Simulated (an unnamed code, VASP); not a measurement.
# One calculation of Sb, two programs

```
Sb
1.0
     2.31666    1.33753    3.22648
    -2.31666    1.33753    3.22648
     0.00000   -2.67505    3.22648
Sb
2
Direct
  0.23364 0.23364 0.23364
  0.76636 0.76636 0.76636
```

Alike in both runs: task single point; functional PBEsol; k mesh 18 × 18 × 18; occupations gaussian, width 0.15 eV; no spin polarisation.

|  | VASP | unnamed code |
| --- | --- | --- |
| version | VASP 6.6.1 | unnamed code |
| potentials or method | VASP PAW PBE potentials, release 64 (Sb) | scalar-relativistic, plane waves, PAW |
| plane-wave cutoff (eV) | 520 | 420 |
| valence electrons in the cell | 10 | 30 |

```csv
,VASP,unnamed code,unnamed code less VASP
gap on the k mesh at the Fermi level (eV),none,none,-
pressure (GPa),-1.6,-1.7,-0.10
"traceless stress, the component that is largest in VASP (GPa)",2.93,3.03,+0.099
rms of the force components (eV/Å),0.239,0.224,-0.0143
```

VASP's potentials were made for PBE, not for PBEsol. Atom by atom the forces differ by 0.014 eV/Å (rms over components). A gap of «none» marks a metal or a gap that the smearing closes. The functional is the same, so the differences come from potentials, cutoffs and numerics. VASP's potentials hold 10 valence electrons a cell and the unnamed code's 30, so a difference there can come from the potentials and not from the codes.

Neither program's run includes spin-orbit coupling.

Time and hardware:

- unnamed code: 46 s of wall time on 1 thread of an Arm Neoverse V1, started by `dft run input.yaml --threads 1 --pin off --max-ram 2560MiB --backend cpu --events-out ev --progress --plain --runs-dir out`.

Each time is that of a single run on a host shared with other jobs, which can slow it. A time includes anything else that the run computed. The unnamed code was a development build. These times show the scale of the cost.
